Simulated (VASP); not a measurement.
Crystal: Sb.

```
Sb
1.0
    -1.96000    1.96000    1.96000
     1.96000   -1.96000    1.96000
     1.96000    1.96000   -1.96000
Sb
1
Direct
  0.00000 0.00000 0.00000
```

This isn't the form of Sb at room conditions, which is rhombohedral.

```yaml
Program: VASP 6.6.1
Task: relaxation of cell and atoms
Functional: r2SCAN
Potentials_or_basis: VASP PAW PBE potentials, release 64 (Sb)
Cutoff: 550 eV
k_mesh: 7 × 7 × 7
Occupations: fermi-dirac, width 0.1 eV
Spin: no spin polarisation
```

At the start: pressure -4.6 GPa; volume 30.12 Å³/atom.

Task: Where does the relaxation end?

Result: Over 3 steps the energy falls by 46.2 meV/atom and the volume is 27.12 Å³/atom (-10.0 %); space group Im-3m (No. 229, to 0.1 Å) before and after.

Step by step:
```
step  energy change (eV)  largest force (eV/Å)  pressure (GPa)  volume (Å³)
   1              0.0000                0.0000           -4.55        30.12
   2             -0.0441                0.0000            1.21        26.54
   3             -0.0462                0.0000           -0.03        27.12
```

Final structure:
```
Sb
1.0
    -1.89261    1.89261    1.89261
     1.89261   -1.89261    1.89261
     1.89261    1.89261   -1.89261
Sb
1
Direct
  0.00000 0.00000 0.00000
```

Caveat: the PAW data sets were made with another functional, which shifts forces and pressure a little; an odd number of electrons without spin polarisation forces a metal; a magnetic or distorted state may lie lower.

Timing: the r2SCAN cell relaxation behind this needed 68 s of wall time on one MPI rank of AMD EPYC 7R13 (Zen 3). The command was `mpirun -np 1 vasp_std > vasp.out`. The host was shared, so the time is rough.
